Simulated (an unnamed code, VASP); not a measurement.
**Ga2Sb2CO: VASP beside the unnamed code**

```
Sb Ga O C
1.0
     4.33438    0.00000    0.00000
    -2.16719    3.75368    0.00000
     0.00000    0.00000   23.31974
Sb Ga O C
2 2 1 1
Direct
  0.00000 0.00000 0.17153
  0.33333 0.66667 0.33016
  0.33333 0.66667 0.20947
  0.66667 0.33333 0.36320
  0.55556 0.77778 0.52186
  0.55556 0.77778 0.57118
```

Alike in both runs: task single point; functional PBE; dispersion D3(BJ); k mesh 6 × 6 × 1; occupations gaussian, width 0.1 eV; no spin polarisation.

|  | VASP | unnamed code |
| --- | --- | --- |
| version | VASP 6.6.1 | unnamed code |
| potentials or method | VASP PAW PBE potentials, release 64 (Sb_d_GW, Ga_d, O, C) | scalar-relativistic, plane waves, PAW |
| plane-wave cutoff (eV) | 520 | 420 |
| valence electrons in the cell | 66 | 66 |

```tsv
	VASP	unnamed code	unnamed code less VASP
gap on the k mesh at the Fermi level (eV)	0.04	0.04	0.000
least direct gap on the mesh (eV)	0.14	0.15	+0.004
rms of the force components (eV/Å)	0.240	0.507	+0.2675
```

One of these differences is far larger than is usual between the two programs; its cause wasn't traced.

Neither program's run includes spin-orbit coupling. Noted on VASP's run: the standard files for N, O and F lose accuracy on very short bonds.

Run times:

- unnamed code: 20 s of wall time on 1 thread of an Arm Neoverse V2, started by `dft run input.yaml --threads 1 --pin off --max-ram 3072MiB --backend cpu --events-out ev --progress --plain --runs-dir out`.

Each time is that of a single run on a host shared with other jobs, which can slow it. A run may also have computed things that aren't shown. The unnamed code was a development build. These times show the scale of the cost.
